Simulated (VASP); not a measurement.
The system is Sr3Mg.

```xyz
4
Lattice="0.0000 4.4450 4.4450 4.4450 0.0000 4.4450 4.4450 4.4450 0.0000" Properties=species:S:1:pos:R:3 pbc="T T T"
Mg    0.0000    0.0000    0.0000
Sr    4.4450    4.4450    4.4450
Sr    2.2225    2.2225    2.2225
Sr    6.6675    6.6675    6.6675
```

- Program: VASP 6.6.1
- Task: relaxation of cell and atoms
- Functional: LDA
- Potentials or basis: VASP PAW LDA potentials, release 64 (Mg, Sr_sv)
- Cutoff: 600 eV
- k mesh: 4 × 4 × 4
- Occupations: methfessel-paxton, width 0.05 eV
- Spin: no spin polarisation

At the start: pressure -1.8 GPa; volume 43.91 Å³/atom.

Task: Where does the relaxation end?

Result: Over 4 steps the energy falls by 30.1 meV/atom and the volume is 38.88 Å³/atom (-11.5 %); space group Fm-3m (No. 225, to 0.1 Å) before and after.

Step by step:
```
step  energy change (eV)  largest force (eV/Å)  pressure (GPa)  volume (Å³)
   1              0.0000                0.0000           -1.78       175.65
   2             -0.0996                0.0000           -0.80       163.53
   3             -0.1201                0.0000           -0.10       156.45
   4             -0.1203                0.0000            0.01       155.54
```

Final structure:
```
Mg Sr
1.0
     0.00000    4.26842    4.26842
     4.26842    0.00000    4.26842
     4.26842    4.26842    0.00000
Mg Sr
1 3
Direct
  0.00000 0.00000 0.00000
  0.50000 0.50000 0.50000
  0.25000 0.25000 0.25000
  0.75000 0.75000 0.75000
```

Run time: the LDA cell relaxation behind this (4 atoms in its input) took 2 min (wall time) on one MPI rank of AMD EPYC 7R13 (Zen 3). Launch command: `mpirun -np 1 vasp_std > vasp.out`. The host was shared with other jobs.
